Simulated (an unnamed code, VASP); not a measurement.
Ru in VASP and in the unnamed code

```
Ru
1.0
     4.34995    0.00000    0.00000
    -2.17498    3.76717    0.00000
     0.00000    0.00000    2.73443
Ru
3
Direct
  0.00000 0.00000 0.00000
  0.33333 0.66667 0.50000
  0.66667 0.33333 0.50000
```

Alike in both runs: task single point; functional r2SCAN; k mesh 10 × 10 × 13; occupations fermi-dirac, width 0.1 eV; no spin polarisation.

```csv
,VASP,unnamed code
version,VASP 6.6.1,unnamed code
potentials or method,"VASP PAW PBE potentials, release 64 (Ru_pv)","plane waves (500 eV) with PAW, scalar-relativistic"
plane-wave cutoff (eV),520,500
valence electrons in the cell,42,48
```

VASP gave:

```
pressure (GPa)                                                : -19.4
traceless stress, the component that is largest in VASP (GPa) : 1.94
```

Q: Estimate the unnamed code's values.

A: Pressure (GPa): -20.3; traceless stress, the component that is largest in VASP (GPa): 2.11.

VASP's potentials were made for PBE, not for r2SCAN. The functional is the same, so the differences come from potentials, cutoffs and numerics. VASP's potentials hold 42 valence electrons a cell and the unnamed code's 48, so a difference there can come from the potentials and not from the codes.

Cost of the runs:

|  | VASP | unnamed code |
| --- | --- | --- |
| wall time | not given | 21 s |
| run on | 1 core | 1 thread |
| processor | AMD EPYC 7R43 (Zen 3) | Intel Xeon Platinum 8259CL (Skylake/Cascade Lake) |
| launch command | `mpirun -np 1 vasp_std > vasp.out` | `dft run input.yaml --threads 1 --pin off --max-ram 3584MiB --backend cpu --events-out ev --progress --plain --runs-dir out` |

Each time is that of a single run on a host shared with other jobs, which can slow it. A time includes anything else that the run computed. The unnamed code was a development build. These times show the scale of the cost.
